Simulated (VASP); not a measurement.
Wanted: the native input for a VASP 6.6.1 run.

* Task: single point
* Functional: PBE
* Potentials or basis: VASP PAW PBE potentials, release 64 (C)
* Cutoff: 520 eV
* k mesh: 21 × 21 × 1
* Occupations: gaussian, width 0.1 eV
* Spin: no spin polarisation
* Dipole correction: yes
* Further INCAR settings: ALGO = Normal; EDIFF = 1e-06; NBANDS = 11; NELMDL = -8

The structure of C lies in POSCAR:

```
C
1.0
    2.4740000000      0.0000000000      0.0000000000
   -1.2370000000      2.1425468490      0.0000000000
    0.0000000000      0.0000000000     28.0000000000
C
2
Direct
    0.3333333333      0.6666666667      0.5101964286
    0.6666666667      0.3333333333      0.4898035714
```

One way to write it, as run:

INCAR

```
PREC = Accurate
ENCUT = 520
EDIFF = 1E-6
ISMEAR = 0
SIGMA = 0.1
LREAL = F
LASPH = T
NELM = 120
ALGO = Normal
ISIF = 2
LWAVE = F
LCHARG = T
LDIPOL = T
IDIPOL = 3
DIPOL = 0.5 0.5 0.500
GGA = PE
LELF = T
LVHAR = T
LVACPOTAV = T
NBANDS = 11
GGA_COMPAT = F
NELMDL = -8
```

KPOINTS

```
regular mesh
0
Gamma
  21 21 1
```

Potentials or basis: VASP PAW PBE potentials, release 64 (C).

The run is started by

```console
$ cat potpaw_PBE.64/C/POTCAR > POTCAR
$ mpirun -np 1 vasp_std > vasp.out
```

It gave:

```json
{"Largest force": "9.695 eV/Å", "Band gap on the k mesh": "zero (filled and empty bands touch)"}
```

It took 94 s on 1 thread of Intel(R) Xeon(R) Processor (Emerald Rapids), with other jobs on the host, peak memory 0.27 GiB.
